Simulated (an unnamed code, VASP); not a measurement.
# Two plane-wave programs on Hf

```xyz
1
Lattice="2.8240 0.0000 0.0000 0.0000 2.8240 0.0000 0.0000 0.0000 2.8240" Properties=species:S:1:pos:R:3 pbc="T T T"
Hf    0.0000    0.0000    0.0000
```

Alike in both runs: functional LDA; k mesh 11 × 11 × 11; occupations fermi-dirac, width 0.1 eV; no spin polarisation.

The unnamed code relaxed the structure, and its values are those at the end. VASP's run is a single point on that final structure, the one shown.

|  | VASP | unnamed code |
| --- | --- | --- |
| version | VASP 6.6.1 | unnamed code |
| potentials or method | VASP PAW LDA potentials, release 64 (Hf_pv), cutoff 520 eV | plane waves (420 eV) with PAW, scalar-relativistic |
| valence electrons in the cell | 10 | 26 |

|  | VASP | unnamed code | unnamed code less VASP |
| --- | --- | --- | --- |
| pressure (GPa) | 0.0 | 0.0 | 0.00 |

LDA's correlation is that of Perdew and Zunger in VASP and of Perdew and Wang (1992) in the unnamed code. VASP's potentials hold 10 valence electrons a cell and the unnamed code's 26, so a difference there can come from the potentials and not from the codes.

Neither program's run includes spin-orbit coupling.
